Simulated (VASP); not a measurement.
Input of a VASP 6.6.1 run:

Contents of INCAR:

```
SYSTEM = CuO
PREC = Accurate
ENCUT = 520
EDIFF = 1E-6
ISMEAR = 0
SIGMA = 0.05
LREAL = .FALSE.
LASPH = .TRUE.
NELM = 150
ALGO = Normal
ISIF = 2
LWAVE = .FALSE.
LCHARG = .FALSE.
ISPIN = 2
MAGMOM = 0.61 0.61 0.32 0.32
LORBIT = 11
LMAXMIX = 4
LDAU = .TRUE.
LDAUTYPE = 2
LDAUL = 2 -1
LDAUU = 4 0
LDAUJ = 0 0
LDAUPRINT = 1
GGA = PE
NBANDS = 29
```

KPOINTS

```
regular mesh
0
G
  10 10 6
  0 0 0
```

POSCAR

```
CuO
1.0
    2.3418500000     -1.7113000000      0.0000000000
    2.3418500000      1.7113000000      0.0000000000
   -0.8500274268      0.0000000000      5.0578693947
Cu O
2 2
Direct
    0.0017940984      0.5017940984      0.0098855854
    0.5000000000      0.0000000000      0.5000000000
    0.5816000000      0.4184000000      0.2500000000
    0.4184000000      0.5816000000      0.7500000000
```

Potentials or basis: VASP PAW PBE potentials, release 64 (Cu, O).

Command:

```bash
$ cat potpaw_PBE.64/Cu/POTCAR potpaw_PBE.64/O/POTCAR > POTCAR
$ mpirun -np 1 vasp_std > vasp.out
```

(1) What does it give for the net moment?

(2) Estimate the band gap on the k mesh.

(3) Predict the site moments.

(4) Predict the largest force.

Answers

(1) 2.00 μB per cell.

(2) zero (filled and empty bands overlap).

(3) Cu +0.66; O +0.29, +0.31 μB.

(4) 0.880 eV/Å.

Caveat: semilocal functionals underestimate gaps, and a narrow one can read as zero.

Run time: the PBE+U single point behind this (4 atoms in its input) took 17 min of wall time on one MPI rank of virtual AMD Turin. The host was shared, so the time is rough.
